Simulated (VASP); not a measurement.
# MnO2 in VASP: single point with r2SCAN

Aim: the single point of MnO2 with r2SCAN.

Everything below comes from runs of VASP 6.6.1. Logs are shortened: lines on timing, memory, paths and dates and some standing lists are left out, and cuts for length are marked.

### Step 1. The cell of the first run

The typed cell holds 6 atoms: a = 5.461 Å, b = 5.461 Å, c = 4.641 Å, α = 94.27°, β = 94.27°, γ = 129.70°.

### Step 2. Single point, r2SCAN, collinear spin, ferromagnetic start (atoms taken out)

Contents of POSCAR:

```
MnO2
1.0
    2.3208750023     -4.9431703085      0.0043987160
    2.3208750023      4.9431703085      0.0043987160
   -0.8225679089      0.0000000000      4.5676636271
Mn O
2 4
Direct
    0.5000000000      0.5000000000      0.0000000000
    0.0000000000      0.0000000000      0.5000000000
    0.3964135670      0.1035863246      0.7500000029
    0.8964136754      0.6035864330      0.2499999971
    0.6035864330      0.8964136754      0.2499999971
    0.1035863246      0.3964135670      0.7500000029
```

Contents of INCAR.step1:

```
SYSTEM = MnO2
PREC     = Accurate       ! precision mode
ENCUT    = 520            ! plane-wave cutoff, eV
ISMEAR   = 0              ! smearing method
SIGMA    = 0.1            ! smearing width, eV
LREAL    = .False.        ! projectors in reciprocal space
LASPH    = .True.         ! aspherical terms in the spheres
NELM     = 150            ! most SCF steps
ISPIN    = 2              ! spin polarisation
MAGMOM   = 4 4 0 0 0 0    ! initial moments
LMAXMIX  = 4              ! l up to which the mixer works
NBANDS   = 38             ! bands
GGA      = PE             ! functional
ALGO     = Normal         ! electronic algorithm
EDIFF    = 1E-4           ! SCF threshold, eV
LWAVE    = .True.         ! write WAVECAR
LCHARG   = .False.        ! write CHGCAR
```

Contents of INCAR.step2:

```
SYSTEM = MnO2
PREC     = Accurate       ! precision mode
ENCUT    = 520            ! plane-wave cutoff, eV
EDIFF    = 1E-6           ! SCF threshold, eV
ISMEAR   = 0              ! smearing method
SIGMA    = 0.1            ! smearing width, eV
LREAL    = .False.        ! projectors in reciprocal space
LASPH    = .True.         ! aspherical terms in the spheres
NELM     = 150            ! most SCF steps
ALGO     = Normal         ! electronic algorithm
ISIF     = 2              ! what is computed and relaxed
LWAVE    = .False.        ! write WAVECAR
LCHARG   = .False.        ! write CHGCAR
ISPIN    = 2              ! spin polarisation
MAGMOM   = 4 4 0 0 0 0    ! initial moments
LORBIT   = 11             ! projections on sites
LMAXMIX  = 4              ! l up to which the mixer works
METAGGA  = R2SCAN         ! meta-GGA
LMIXTAU  = .True.       
NBANDS   = 38             ! bands
ISTART   = 1
```

Contents of KPOINTS:

```
regular mesh
0
Gamma
  4 4 4
  0 0 0
```

Potentials or basis: VASP PAW PBE potentials, release 64 (Mn_pv, O).

Run with:

```sh
$ cat potpaw_PBE.64/Mn_pv/POTCAR potpaw_PBE.64/O/POTCAR > POTCAR
$ cp INCAR.step1 INCAR
$ mpirun -np 1 vasp_std > vasp.out
$ cp INCAR.step2 INCAR
$ mpirun -np 1 vasp_std > vasp.out
```

OUTCAR:

```text
SYSTEM = MnO2
   PREC = Accurate
   ENCUT = 520
   EDIFF = 1E-6
   ISMEAR = 0
   LREAL = .False.
   LASPH = .True.
   NELM = 150
   ISIF = 2
   ISPIN = 2
   LORBIT = 11
   METAGGA = R2SCAN
   ISTART = 1

 ion  position               nearest neighbor table
   1  0.500  0.500  0.000-   3 2.08   4 2.08   5 2.08   6 2.08   2 2.98   2 2.98
   2  0.000  0.000  0.500-   3 2.08   4 2.08   5 2.08   6 2.08   1 2.98   1 2.98
   3  0.396  0.104  0.750-   2 2.08   1 2.08
   4  0.896  0.604  0.250-   2 2.08   1 2.08
   5  0.604  0.896  0.250-   2 2.08   1 2.08
   6  0.104  0.396  0.750-   2 2.08   1 2.08

  LATTYP: Found a base centered monoclinic cell.
 ALAT       =     4.6417583414
 B/A-ratio  =     2.1298697368
 C/A-ratio  =     0.9998665198
 COS(beta)  =    -0.1753684757

  Lattice vectors:

 A1 = (   2.3208750023,  -4.9431703085,   0.0043987160)
 A2 = (   2.3208750023,   4.9431703085,   0.0043987160)
 A3 = (  -0.8225679089,   0.0000000000,   4.5676636271)

Analysis of symmetry for initial positions (statically):
=====================================================================
 Subroutine PRICEL returns following result:

  LATTYP: Found a base centered monoclinic cell.
 ALAT       =     4.6411387584
 B/A-ratio  =     2.1301540703
 C/A-ratio  =     0.6421610467
 COS(beta)  =    -0.6420570954

  Lattice vectors:
[... 7 lines left out ...]
 Routine SETGRP: Setting up the symmetry group for a
 base centered monoclinic supercell.

 Subroutine GETGRP returns: Found  4 space group operations
 (whereof  4 operations were pure point group operations)
 out of a pool of  4 trial point group operations.

The static configuration has the point symmetry C_2h.

Analysis of symmetry for dynamics (positions and initial velocities):
=====================================================================
 Subroutine PRICEL returns following result:

  LATTYP: Found a base centered monoclinic cell.
 ALAT       =     4.6411387584
 B/A-ratio  =     2.1301540703
 C/A-ratio  =     0.6421610467
 COS(beta)  =    -0.6420570954

  Lattice vectors:
[... 7 lines left out ...]
 Routine SETGRP: Setting up the symmetry group for a
 base centered monoclinic supercell.

 Subroutine GETGRP returns: Found  4 space group operations
 (whereof  4 operations were pure point group operations)
 out of a pool of  4 trial point group operations.

The dynamic configuration has the point symmetry C_2h.

Analysis of structural, dynamic, and magnetic symmetry:
=====================================================================
 Subroutine PRICEL returns following result:

  LATTYP: Found a base centered monoclinic cell.
 ALAT       =     4.6411387584
 B/A-ratio  =     2.1301540703
 C/A-ratio  =     0.6421610467
 COS(beta)  =    -0.6420570954

  Lattice vectors:
[... 7 lines left out ...]
 Routine SETGRP: Setting up the symmetry group for a
 base centered monoclinic supercell.

 Subroutine GETGRP returns: Found  4 space group operations
 (whereof  4 operations were pure point group operations)
 out of a pool of  4 trial point group operations.

The overall configuration has the point symmetry C_2h.

 Subroutine INISYM returns: Found  4 space group operations
 (whereof  4 operations are pure point group operations),
 and found     2 'primitive' translations

----------------------------------------------------------------------------------------

                                     Primitive cell

  volume of cell :      52.4203

  direct lattice vectors                    reciprocal lattice vectors
     0.411283954 -4.943170309 -2.283831814     0.215777276 -0.101149661 -0.180072047
     0.411283954  4.943170309 -2.283831814     0.215777276  0.101149661 -0.180072047
     1.909591048  0.000000000  2.288230530     0.430724965  0.000000000  0.077567125

  length of vectors
     5.460766882  5.460766882  2.980358523     0.298692197  0.298692197  0.437653578

  position of ions in fractional coordinates (direct lattice)
     0.500000000  0.500000000  0.000000000
     0.646413564  0.353586322  0.499999892
     0.353586436  0.646413678  0.500000108

  ion indices of the primitive-cell ions
   primitive index   ion index
                 1           1
                 2           3
                 3           5

----------------------------------------------------------------------------------------

 KPOINTS: regular mesh

Automatic generation of k-mesh.
 Grid dimensions read from file:
 generate k-points for:    4    4    4

 Generating k-lattice:

  Cartesian coordinates                     Fractional coordinates (reciprocal lattice)
     0.053840621 -0.025287415  0.009695891     0.250000000 -0.000000000  0.000000000
     0.053840621  0.025287415  0.009695891    -0.000000000  0.250000000  0.000000000
    -0.000103698  0.000000000  0.054713902    -0.000000000 -0.000000000  0.250000000

  Length of vectors
     0.060268367  0.060268367  0.054714000

  Shift w.r.t. Gamma in fractional coordinates (k-lattice)
     0.000000000  0.000000000  0.000000000

 Subroutine IBZKPT returns following result:
 ===========================================

 Found     24 irreducible k-points:

 Following reciprocal coordinates:
            Coordinates               Weight
  0.000000  0.000000  0.000000      1.000000
  0.250000 -0.000000 -0.000000      4.000000
  0.500000 -0.000000 -0.000000      2.000000
  0.250000  0.250000 -0.000000      2.000000
  0.500000  0.250000 -0.000000      4.000000
 -0.250000  0.250000  0.000000      2.000000
[... 16 lines left out ...]
 -0.250000  0.250000  0.500000      2.000000
  0.500000  0.500000  0.500000      1.000000
   k-points           NKPTS =     24   k-points in BZ     NKDIM =     24   number of bands    NBANDS=     38
   number of dos      NEDOS =    301   number of ions     NIONS =      6
   total plane-waves  NPLWV =  63504
   dimension x,y,z NGX =    42 NGY =   42 NGZ =   36
   dimension x,y,z NGXF=    84 NGYF=   84 NGZF=   72
   ions per type =               2   4
   NGX,Y,Z   is equivalent  to a cutoff of  12.79, 12.79, 12.90 a.u.
   NGXF,Y,Z  is equivalent  to a cutoff of  25.57, 25.57, 25.79 a.u.
 SYSTEM =  MnO2
   PREC   = accura    normal or accurate (medium, high low for compatibility)
   ISTART =      1    job   : 0-new  1-cont  2-samecut
   ICHARG =      0    charge: 1-file 2-atom 10-const
   ISPIN  =      2    spin polarized calculation?
   LNONCOLLINEAR =      F non collinear calculations
   LSORBIT =      F    spin-orbit coupling
   LASPH  =      T    aspherical Exc in radial PAW
   ENCUT  =  520.0 eV  38.22 Ry    6.18 a.u.  10.15 10.15  8.63*2*pi/ulx,y,z
   NELM   =    150;   NELMIN=  2; NELMDL=  0     # of ELM steps
   EDIFF  = 0.1E-05   stopping-criterion for ELM
   LREAL  =      F    real-space projection
   EDIFFG = 0.1E-04   stopping-criterion for IOM
   NSW    =      0    number of steps for IOM
   IBRION =     -1    ionic relax: 0-MD 1-quasi-New 2-CG
   NFREE  =      0    steps in history (QN), initial steepest desc. (CG)
   ISIF   =      2    stress and relaxation
   ISYM   =      2    0-nonsym 1-usesym 2-fastsym
   POTIM  = 0.5000    time-step for ionic-motion
   TEBEG  =    0.0;   TEEND  =   0.0 temperature during run
   PSTRESS=    0.0 pullay stress
   NELECT =      50.0000    total number of electrons
   NUPDOWN=      -1.0000    fix difference up-down
   EMIN   =  10.00;   EMAX   =-10.00  energy-range for DOS
   EFERMI =   0.00;   METHOD = LEGACY
   ISMEAR =     0;   SIGMA  =   0.10  broadening in eV -4-tet -1-fermi 0-gaus
   EFERMI_NEDOS =   21; number of points for ismear=-14 and -15
   IALGO  =     38    algorithm
   IMIX   =      4    mixing-type and parameters
     AMIX     =   0.40;   BMIX     =  1.00
     AMIX_MAG =   1.60;   BMIX_MAG =  1.00
  volume/ion in A,a.u.               =      17.47       117.92
  Fermi-wavevector in a.u.,A,eV,Ry     =   1.279052  2.417058 22.258787  1.635975
  Thomas-Fermi vector in A             =   2.411560
   LORBIT       =     11    0 simple, 1 ext, 2 COOP (PROOUT), +10 PAW based schemes
   METAGGA = R2SCAN    functional components
   LHFCALC =     F    Hartree Fock is set to
   AEXX    =    0.0000 exact exchange contribution
   IVDW    =     0    specifies the selected vdW correction
   LEPSILON=     F    determine dielectric tensor
   LRPA    =     F    only Hartree local field effects (RPA)
 spin polarized calculation
 Gauss-broadening in eV      SIGMA  =   0.10
  energy-cutoff  :      520.00
  volume of cell :      104.84
 maximum number of plane-waves:      2844
 NGX is ok and might be reduce to    42

 number of electron      50.0000035 magnetization       6.0000011

 Free energy of the ion-electron system (eV)
  ---------------------------------------------------
  ext. energy  EPLUGINS =         0.00000000
  ---------------------------------------------------
  free energy    TOTEN  =       -56.75821763 eV

  energy without entropy =      -56.74368249  energy(sigma->0) =      -56.75095006

 E-fermi :  -0.4168     XC(G=0):  -9.1714

 val. band max:       -0.4347031900   @ k =   0.5000   0.2500  -0.0000
 cond. band min:      -0.4078109538   @ k =   0.0000   0.0000   0.2500
 fundamental gap:      0.0268922362
 Fermi energy:        -0.4167693119

 spin component 1

 k-point     1 :       0.0000    0.0000    0.0000
  band No.  band energies     occupation
      1     -53.7226      1.00000
      2     -53.7218      1.00000
      3     -53.3700      1.00000
      4     -53.3153      1.00000
      5     -53.3109      1.00000
      6     -53.3028      1.00000
[... 949 lines left out ...]
     36       9.6575      0.00000
     37       9.9562      0.00000
 Fermi energy:        -0.4167693119

 spin component 2

 k-point     1 :       0.0000    0.0000    0.0000
  band No.  band energies     occupation
      1     -48.0216      1.00000
      2     -47.9668      1.00000
      3     -47.9540      1.00000
      4     -47.9480      1.00000
      5     -47.8203      1.00000
      6     -47.8202      1.00000
[... 949 lines left out ...]
     36      10.1329      0.00000
     37      11.1476      0.00000
 [bands above 37 left out]

------------------------ aborting loop because EDIFF is reached ----------------------------------------

  FORCE on cell =-STRESS in cart. coord.  units (eV):
  Direction    XX          YY          ZZ          XY          YZ          ZX
  --------------------------------------------------------------------------------------
  -------------------------------------------------------------------------------------
  Total       -6.8301701    -23.4072188     -9.9673478      0.0000000      0.0000000     -8.6316209
  in kB     -104.3788393   -357.7097343   -152.3212719      0.0000000      0.0000000   -131.9086582
  external PRESSURE =    -204.8032818 kB  Pullay stress =       0.0000000 kB

 VOLUME and BASIS-vectors are now :
 -----------------------------------------------------------------------------
  energy-cutoff  :      520.00
  volume of cell :      104.84
      direct lattice vectors                 reciprocal lattice vectors
     2.320875002 -4.943170309  0.004398716     0.215362483 -0.101149661  0.038783562
     2.320875002  4.943170309  0.004398716     0.215362483  0.101149661  0.038783562
    -0.822567909  0.000000000  4.567663627    -0.000414793  0.000000000  0.218855609

 POSITION                                       TOTAL-FORCE (eV/Angst)
 -----------------------------------------------------------------------------------
      2.32088      0.00000      0.00440         0.000000     -0.000000     -0.000000
     -0.41128      0.00000      2.28383         0.000000      0.000000     -0.000000
      0.54351     -1.44749      3.42795        -0.000000      3.739710     -0.000000
      3.27567     -1.44749      1.14851        -0.000000      3.739710      0.000000
      3.27567      1.44749      1.14851        -0.000000     -3.739710      0.000000
      0.54351      1.44749      3.42795         0.000000     -3.739710      0.000000
 -----------------------------------------------------------------------------------
    total drift:                                0.000000     -0.000000     -0.000000

  FREE ENERGIE OF THE ION-ELECTRON SYSTEM (eV)
  ---------------------------------------------------
  free  energy   TOTEN  =       -56.7582176296 eV

  energy  without entropy=      -56.7436824917  energy(sigma->0) =      -56.75095006

 total charge

# of ion       s       p       d       tot
------------------------------------------
    1        0.281   6.223   4.706  11.210
    2        0.281   6.223   4.706  11.210
    3        1.598   3.199   0.000   4.797
    4        1.598   3.199   0.000   4.797
    5        1.598   3.199   0.000   4.797
    6        1.598   3.199   0.000   4.797
--------------------------------------------------
tot          6.955  25.242   9.412  41.608

 magnetization (x)

# of ion       s       p       d       tot
------------------------------------------
    1        0.076   0.046   3.820   3.942
    2        0.076   0.046   3.820   3.942
    3       -0.004  -0.506   0.000  -0.510
    4       -0.004  -0.506   0.000  -0.510
    5       -0.004  -0.506   0.000  -0.510
    6       -0.004  -0.506   0.000  -0.510
--------------------------------------------------
tot          0.137  -1.933   7.640   5.844
```

Run time: 11 min. Hardware: 1 thread of Intel Xeon Platinum 8488C (Sapphire Rapids), shared host; peak memory 0.38 GiB.

Results:

```
Free energy                                           : -56.7582 eV
Pressure                                              : -20.5 GPa
Largest force                                         : 3.740 eV/Å
Band gap on the k mesh                                : zero (filled and empty bands overlap)
Net moment                                            : 6.00 μB per cell
Site moments                                          : Mn +3.94; O -0.51 μB
Valence electrons inside the program's atomic spheres : Mn 11.21; O 4.80
```

Forces on the atoms (eV/Å):
```
Mn   0.000  0.000  0.000
Mn   0.000  0.000  0.000
O    0.000  3.740  0.000
O    0.000  3.740  0.000
O    0.000 -3.740  0.000
O    0.000 -3.740  0.000
```

Caveat: the k points lie up to 0.38 Å⁻¹ apart; the cell differs from its parent crystal (atoms taken out); the PAW data sets were made with another functional, which shifts forces and pressure a little; semilocal functionals often make such compounds metallic where correlation or magnetic order opens a gap, which also shifts bond lengths; the run started ferromagnetic, and an antiferromagnetic order may lie lower in energy.

The gap in the log of VASP goes by the Fermi energy; the results here count the filled bands.